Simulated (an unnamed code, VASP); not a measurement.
## Si16B in VASP and in the unnamed code

```
Si B
1.0
     0.00000    5.43000    5.43000
     5.43000    0.00000    5.43000
     5.43000    5.43000    0.00000
Si B
16 1
Direct
  0.00000 0.00000 0.00000
  0.12500 0.12500 0.12500
  0.00000 0.00000 0.50000
  0.12500 0.12500 0.62500
  0.00000 0.50000 0.00000
  0.12500 0.62500 0.12500
  0.00000 0.50000 0.50000
  0.12500 0.62500 0.62500
  0.50000 0.00000 0.00000
  0.62500 0.12500 0.12500
  0.50000 0.00000 0.50000
  0.62500 0.12500 0.62500
  0.50000 0.50000 0.00000
  0.62500 0.62500 0.12500
  0.50000 0.50000 0.50000
  0.62500 0.62500 0.62500
  0.80528 0.31761 0.82319
```

Alike in both runs: task relaxation of the atoms; functional PBE; k mesh 2 × 2 × 2; occupations fermi-dirac, width 0.02 eV; collinear spin.

|  | VASP | unnamed code |
| --- | --- | --- |
| version | VASP 6.6.1 | unnamed code |
| potentials or method | VASP PAW PBE potentials, release 64 (Si, B) | scalar-relativistic, plane waves, PAW |
| plane-wave cutoff (eV) | 520 | 420 |
| valence electrons in the cell | 67 | 67 |

|  | VASP | unnamed code | unnamed code less VASP |
| --- | --- | --- | --- |
| net moment per atom (μB) | 0.04 | 0.04 | -0.001 |
| size of the moment on the site where the two differ most (μB) | 0.09 | 0.09 | +0.006 |

Site moments also hang on the region over which each program counts them.

The k mesh is coarse, so the values compare programs but aren't converged.

Run times:

|  | VASP | unnamed code |
| --- | --- | --- |
| wall time | not given | 74 s |
| run on | 4 cores (one MPI rank each) | 1 thread |
| processor | Intel Xeon 6975P-C (Granite Rapids) | Arm Neoverse V1 |
| launch command | `mpirun -np 4 vasp_std > vasp.out` | `dft run input.yaml --threads 1 --pin off --max-ram 3072MiB --backend cpu --events-out ev --progress --plain --runs-dir out` |

Each time is that of a single run on a host shared with other jobs, which can slow it. The unnamed code's time covers its whole relaxation, of 4 steps. The unnamed code was a development build. These times show the scale of the cost.
